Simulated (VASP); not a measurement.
# Mg7MnS8 (Fm-3m) in VASP: further runs

The runs below take Mg7MnS8 through single point, with PBEsol.

Program: VASP 6.6.1. These are calculated values, not measurements. Logs are shortened: lines on timing, memory, paths and dates and some standing lists are left out, and cuts for length are marked.

**1. The cell of the first run**

The structure is cubic, space group Fm-3m (No. 225). The conventional cell has a = 10.407 Å, b = 10.407 Å, c = 10.407 Å, α = 90.00°, β = 90.00°, γ = 90.00°. Within 3.4 Å of Mn (site symmetry m-3m) lie 6 S at 2.60 Å. Within 3.4 Å of Mg (site symmetry mmm) lie 6 S at 2.60 Å. Mg (site symmetry m-3m) has 6 S at 2.60 Å within 3.4 Å. Within 3.4 Å of S (site symmetry -43m) lie 6 Mg at 2.60 Å. S (site symmetry 4mm) has 1 Mn at 2.60 Å and 5 Mg at 2.60 Å within 3.4 Å.

**2. Single point, PBEsol, collinear spin, zero start**

The input, INCAR:

```
SYSTEM = Mg7MnS8
  PREC = Accurate
  ENCUT = 520
  EDIFF = 1E-7
  ISMEAR = 0
  SIGMA = 0.05
  LREAL = Auto
  LASPH = .True.
  NELM = 150
  ALGO = Normal
  ISIF = 2
  LWAVE = .False.
  LCHARG = .False.
  ISPIN = 2
  MAGMOM = 0 0 0 0 0 0 0 0 0 0 0 0 0 0 0 0
  LORBIT = 11
  NUPDOWN = 0.0
  LMAXMIX = 4
  GGA = PS
  NBANDS = 56
```

The input, KPOINTS:

```
Automatic mesh
0
Gamma
  3 3 3
  0 0 0
```

The input, POSCAR:

```
Mg7MnS8
1.0
    0.0000000000      5.2033000000      5.2033000000
    5.2033000000      0.0000000000      5.2033000000
    5.2033000000      5.2033000000      0.0000000000
Mn Mg S
1 7 8
Direct
    0.0000000000      0.0000000000      0.0000000000
    0.0000000000      0.0000000000      0.5000000000
    0.0000000000      0.5000000000      0.0000000000
    0.0000000000      0.5000000000      0.5000000000
    0.5000000000      0.0000000000      0.0000000000
    0.5000000000      0.0000000000      0.5000000000
    0.5000000000      0.5000000000      0.0000000000
    0.5000000000      0.5000000000      0.5000000000
    0.2500000000      0.2500000000      0.2500000000
    0.2500000000      0.2500000000      0.7500000000
    0.2500000000      0.7500000000      0.2500000000
    0.2500000000      0.7500000000      0.7500000000
    0.7500000000      0.2500000000      0.2500000000
    0.7500000000      0.2500000000      0.7500000000
    0.7500000000      0.7500000000      0.2500000000
    0.7500000000      0.7500000000      0.7500000000
```

Potentials or basis: VASP PAW PBE potentials, release 64 (Mn_pv, Mg, S).

Started as:

```
> cat potpaw_PBE.64/Mn_pv/POTCAR potpaw_PBE.64/Mg/POTCAR potpaw_PBE.64/S/POTCAR > POTCAR
> mpirun -np 1 vasp_std > vasp.out
```

OUTCAR:

```text
SYSTEM = Mg7MnS8
   PREC = Accurate
   ENCUT = 520
   EDIFF = 1E-7
   ISMEAR = 0
   LREAL = Auto
   LASPH = .True.
   NELM = 150
   ISIF = 2
   ISPIN = 2
   LORBIT = 11
   NUPDOWN = 0.0
   GGA = PS

 ion  position               nearest neighbor table
   1  0.000  0.000  0.000-  10 2.60  11 2.60  12 2.60  13 2.60  14 2.60  15 2.60
   2  0.000  0.000  0.500-   9 2.60  11 2.60  12 2.60  13 2.60  14 2.60  16 2.60
   3  0.000  0.500  0.000-   9 2.60  10 2.60  12 2.60  13 2.60  15 2.60  16 2.60
   4  0.000  0.500  0.500-   9 2.60  10 2.60  11 2.60  14 2.60  15 2.60  16 2.60
   5  0.500  0.000  0.000-   9 2.60  10 2.60  11 2.60  14 2.60  15 2.60  16 2.60
   6  0.500  0.000  0.500-   9 2.60  10 2.60  12 2.60  13 2.60  15 2.60  16 2.60
[... 8 lines left out ...]
  15  0.750  0.750  0.250-   1 2.60   3 2.60   4 2.60   5 2.60   6 2.60   8 2.60
  16  0.750  0.750  0.750-   2 2.60   3 2.60   4 2.60   5 2.60   6 2.60   7 2.60

  LATTYP: Found a face centered cubic cell.
 ALAT       =    10.4066000000

  Lattice vectors:

 A1 = (   0.0000000000,   5.2033000000,   5.2033000000)
 A2 = (   5.2033000000,   0.0000000000,   5.2033000000)
 A3 = (   5.2033000000,   5.2033000000,   0.0000000000)

Analysis of symmetry for initial positions (statically):
=====================================================================
 Subroutine PRICEL returns:
 Original cell was already a primitive cell.

 Routine SETGRP: Setting up the symmetry group for a
 face centered cubic supercell.

 Subroutine GETGRP returns: Found 48 space group operations
 (whereof 48 operations were pure point group operations)
 out of a pool of 48 trial point group operations.

The static configuration has the point symmetry O_h .

Analysis of symmetry for dynamics (positions and initial velocities):
=====================================================================
 Subroutine PRICEL returns:
 Original cell was already a primitive cell.

 Routine SETGRP: Setting up the symmetry group for a
 face centered cubic supercell.

 Subroutine GETGRP returns: Found 48 space group operations
 (whereof 48 operations were pure point group operations)
 out of a pool of 48 trial point group operations.

The dynamic configuration has the point symmetry O_h .

Analysis of structural, dynamic, and magnetic symmetry:
=====================================================================
 Subroutine PRICEL returns:
 Original cell was already a primitive cell.

 Routine SETGRP: Setting up the symmetry group for a
 face centered cubic supercell.

 Subroutine GETGRP returns: Found 48 space group operations
 (whereof 48 operations were pure point group operations)
 out of a pool of 48 trial point group operations.

The overall configuration has the point symmetry O_h .

 Subroutine INISYM returns: Found 48 space group operations
 (whereof 48 operations are pure point group operations),
 and found     1 'primitive' translations

----------------------------------------------------------------------------------------

                                     Primitive cell

  volume of cell :     281.7517

  direct lattice vectors                    reciprocal lattice vectors
     0.000000000  5.203300000  5.203300000    -0.096092864  0.096092864  0.096092864
     5.203300000  0.000000000  5.203300000     0.096092864 -0.096092864  0.096092864
     5.203300000  5.203300000  0.000000000     0.096092864  0.096092864 -0.096092864

  length of vectors
     7.358577429  7.358577429  7.358577429     0.166437723  0.166437723  0.166437723

  position of ions in fractional coordinates (direct lattice)
     0.000000000  0.000000000  0.000000000
     0.000000000  0.000000000  0.500000000
     0.000000000  0.500000000  0.000000000
     0.000000000  0.500000000  0.500000000
     0.500000000  0.000000000  0.000000000
     0.500000000  0.000000000  0.500000000
[... 8 lines left out ...]
     0.750000000  0.750000000  0.250000000
     0.750000000  0.750000000  0.750000000

  ion indices of the primitive-cell ions
   primitive index   ion index
                 1           1
                 2           2
                 3           3
                 4           4
                 5           5
                 6           6
[... 8 lines left out ...]
                15          15
                16          16

----------------------------------------------------------------------------------------

 KPOINTS: Automatic mesh

Automatic generation of k-mesh.
 Grid dimensions read from file:
 generate k-points for:    3    3    3

 Generating k-lattice:

  Cartesian coordinates                     Fractional coordinates (reciprocal lattice)
    -0.032030955  0.032030955  0.032030955     0.333333333  0.000000000  0.000000000
     0.032030955 -0.032030955  0.032030955     0.000000000  0.333333333  0.000000000
     0.032030955  0.032030955 -0.032030955     0.000000000  0.000000000  0.333333333

  Length of vectors
     0.055479241  0.055479241  0.055479241

  Shift w.r.t. Gamma in fractional coordinates (k-lattice)
     0.000000000  0.000000000  0.000000000

 Subroutine IBZKPT returns following result:
 ===========================================

 Found      4 irreducible k-points:

 Following reciprocal coordinates:
            Coordinates               Weight
  0.000000  0.000000  0.000000      1.000000
  0.333333  0.000000  0.000000      8.000000
  0.333333  0.333333  0.000000      6.000000
 -0.333333  0.333333  0.000000     12.000000
   k-points           NKPTS =      4   k-points in BZ     NKDIM =      4   number of bands    NBANDS=     56
   number of dos      NEDOS =    301   number of ions     NIONS =     16
   total plane-waves  NPLWV = 175616
   dimension x,y,z NGX =    56 NGY =   56 NGZ =   56
   dimension x,y,z NGXF=   112 NGYF=  112 NGZF=  112
   ions per type =               1   7   8
   NGX,Y,Z   is equivalent  to a cutoff of  12.65, 12.65, 12.65 a.u.
   NGXF,Y,Z  is equivalent  to a cutoff of  25.30, 25.30, 25.30 a.u.
 SYSTEM =  Mg7MnS8
   PREC   = accura    normal or accurate (medium, high low for compatibility)
   ISTART =      0    job   : 0-new  1-cont  2-samecut
   ICHARG =      2    charge: 1-file 2-atom 10-const
   ISPIN  =      2    spin polarized calculation?
   LNONCOLLINEAR =      F non collinear calculations
   LSORBIT =      F    spin-orbit coupling
   LASPH  =      T    aspherical Exc in radial PAW
   ENCUT  =  520.0 eV  38.22 Ry    6.18 a.u.  13.68 13.68 13.68*2*pi/ulx,y,z
   NELM   =    150;   NELMIN=  2; NELMDL= -5     # of ELM steps
   EDIFF  = 0.1E-06   stopping-criterion for ELM
   LREAL  =      T    real-space projection
   EDIFFG = 0.1E-05   stopping-criterion for IOM
   NSW    =      0    number of steps for IOM
   IBRION =     -1    ionic relax: 0-MD 1-quasi-New 2-CG
   NFREE  =      0    steps in history (QN), initial steepest desc. (CG)
   ISIF   =      2    stress and relaxation
   ISYM   =      2    0-nonsym 1-usesym 2-fastsym
   POTIM  = 0.5000    time-step for ionic-motion
   TEBEG  =    0.0;   TEEND  =   0.0 temperature during run
   PSTRESS=    0.0 pullay stress
   NELECT =      75.0000    total number of electrons
   NUPDOWN=       0.0000    fix difference up-down
   EMIN   =  10.00;   EMAX   =-10.00  energy-range for DOS
   EFERMI =   0.00;   METHOD = LEGACY
   ISMEAR =     0;   SIGMA  =   0.05  broadening in eV -4-tet -1-fermi 0-gaus
   EFERMI_NEDOS =   21; number of points for ismear=-14 and -15
   IALGO  =     38    algorithm
   IMIX   =      4    mixing-type and parameters
     AMIX     =   0.40;   BMIX     =  1.00
     AMIX_MAG =   1.60;   BMIX_MAG =  1.00
  volume/ion in A,a.u.               =      17.61       118.83
  Fermi-wavevector in a.u.,A,eV,Ry     =   1.053108  1.990086 15.089367  1.109037
  Thomas-Fermi vector in A             =   2.188217
   LORBIT       =     11    0 simple, 1 ext, 2 COOP (PROOUT), +10 PAW based schemes
   GGA     = PS    functional components
   LHFCALC =     F    Hartree Fock is set to
   AEXX    =    0.0000 exact exchange contribution
   IVDW    =     0    specifies the selected vdW correction
   LEPSILON=     F    determine dielectric tensor
   LRPA    =     F    only Hartree local field effects (RPA)
 spin polarized calculation
 Gauss-broadening in eV      SIGMA  =   0.05
  energy-cutoff  :      520.00
  volume of cell :      281.75
 maximum number of plane-waves:      7631
   NGX = 27   NGY = 27   NGZ = 27

 number of electron      74.9999985 magnetization       0.0000000

 number of electron      74.9999985 magnetization      -0.0000000

 Free energy of the ion-electron system (eV)
  ---------------------------------------------------
  ext. energy  EPLUGINS =         0.00000000
  ---------------------------------------------------
  free energy    TOTEN  =       -75.95314522 eV

  energy without entropy =      -75.91912574  energy(sigma->0) =      -75.93613548

 E-fermi :   5.2317     XC(G=0):  -9.9731

 val. band max:        5.2207145937   @ k =  -0.3333   0.3333   0.0000
 cond. band min:       5.2331862453   @ k =   0.3333   0.3333   0.0000
 fundamental gap:      0.0124716516
 Fermi energy:         5.2316826536

 spin component 1

 k-point     1 :       0.0000    0.0000    0.0000
  band No.  band energies     occupation
      1     -42.2790      1.00000
      2     -42.2790      1.00000
      3     -42.2790      1.00000
      4      -8.9302      1.00000
      5      -7.6332      1.00000
      6      -7.6332      1.00000
[... 41 lines left out ...]
     48       8.2468      0.00000
     49       8.5513      0.00000
[... 154 lines left out ...]
     48       9.7344      0.00000
     49      10.2906      0.00000
 Fermi energy:         5.2316826169

 spin component 2

 k-point     1 :       0.0000    0.0000    0.0000
  band No.  band energies     occupation
      1     -42.2790      1.00000
      2     -42.2790      1.00000
      3     -42.2790      1.00000
      4      -8.9302      1.00000
      5      -7.6332      1.00000
      6      -7.6332      1.00000
[... 41 lines left out ...]
     48       8.2468      0.00000
     49       8.5513      0.00000
[... 154 lines left out ...]
     48       9.7344      0.00000
     49      10.2906      0.00000
 [bands above 49 left out]

------------------------ aborting loop because EDIFF is reached ----------------------------------------

  FORCE on cell =-STRESS in cart. coord.  units (eV):
  Direction    XX          YY          ZZ          XY          YZ          ZX
  --------------------------------------------------------------------------------------
  -------------------------------------------------------------------------------------
  Total       -7.8001975     -7.8001975     -7.8001975     -0.0000000     -0.0000000     -0.0000000
  in kB      -44.3557153    -44.3557153    -44.3557153     -0.0000000     -0.0000000     -0.0000000
  external PRESSURE =     -44.3557153 kB  Pullay stress =       0.0000000 kB

 VOLUME and BASIS-vectors are now :
 -----------------------------------------------------------------------------
  energy-cutoff  :      520.00
  volume of cell :      281.75
      direct lattice vectors                 reciprocal lattice vectors
     0.000000000  5.203300000  5.203300000    -0.096092864  0.096092864  0.096092864
     5.203300000  0.000000000  5.203300000     0.096092864 -0.096092864  0.096092864
     5.203300000  5.203300000  0.000000000     0.096092864  0.096092864 -0.096092864

 POSITION                                       TOTAL-FORCE (eV/Angst)
 -----------------------------------------------------------------------------------
      0.00000      0.00000      0.00000        -0.000000      0.000000     -0.000000
      2.60165      2.60165      0.00000        -0.000000      0.000000     -0.000000
      2.60165      0.00000      2.60165        -0.000000      0.000000     -0.000000
      5.20330      2.60165      2.60165        -0.000000      0.000000     -0.000000
      0.00000      2.60165      2.60165        -0.000000     -0.000000     -0.000000
      2.60165      5.20330      2.60165        -0.000000      0.000000     -0.000000
[... 8 lines left out ...]
      5.20330      5.20330      7.80495        -0.000000      0.000000      0.909029
      7.80495      7.80495      7.80495        -0.000000      0.000000     -0.000000
 -----------------------------------------------------------------------------------
    total drift:                               -0.000000     -0.000000     -0.000000

  FREE ENERGIE OF THE ION-ELECTRON SYSTEM (eV)
  ---------------------------------------------------
  free  energy   TOTEN  =       -75.9531452193 eV

  energy  without entropy=      -75.9191257375  energy(sigma->0) =      -75.93613548

 total charge

# of ion       s       p       d       tot
------------------------------------------
    1        0.191   6.145   5.092  11.428
    2        0.138   0.127   0.040   0.305
    3        0.138   0.127   0.040   0.305
    4        0.138   0.127   0.040   0.305
    5        0.138   0.127   0.040   0.305
    6        0.138   0.127   0.040   0.305
[... 8 lines left out ...]
   15        1.310   2.444   0.000   3.754
   16        1.308   2.477   0.000   3.786
--------------------------------------------------
tot         11.630  26.651   5.370  43.651

 magnetization (x)

# of ion       s       p       d       tot
------------------------------------------
    1       -0.000   0.000   0.000   0.000
    2       -0.000  -0.000  -0.000  -0.000
    3       -0.000  -0.000  -0.000  -0.000
    4       -0.000  -0.000  -0.000  -0.000
    5       -0.000  -0.000  -0.000  -0.000
    6       -0.000  -0.000  -0.000  -0.000
[... 8 lines left out ...]
   15       -0.000  -0.000   0.000  -0.000
   16        0.000  -0.000   0.000  -0.000
--------------------------------------------------
tot         -0.000  -0.000  -0.000  -0.000
```

Run time: 4.6 min. Hardware: 1 thread of Intel Xeon Platinum 8259CL at 2.50GHz (Skylake/Cascade Lake), shared host; peak memory 0.58 GiB.

What came out:

```yaml
Free_energy: -75.9531 eV
Pressure: -4.4 GPa
Net_moment: 0.00 μB per cell
Valence_electrons_inside_the_program's_atomic_spheres: Mn 11.43; Mg 0.30; S 3.79, 3.75 (each value once)
```

Caveat: the cell stands under tension; the PAW data sets were made with another functional, which shifts forces and pressure a little; the total moment is fixed, so each spin has its own Fermi level.

(Part 1 of 2 ends here.)
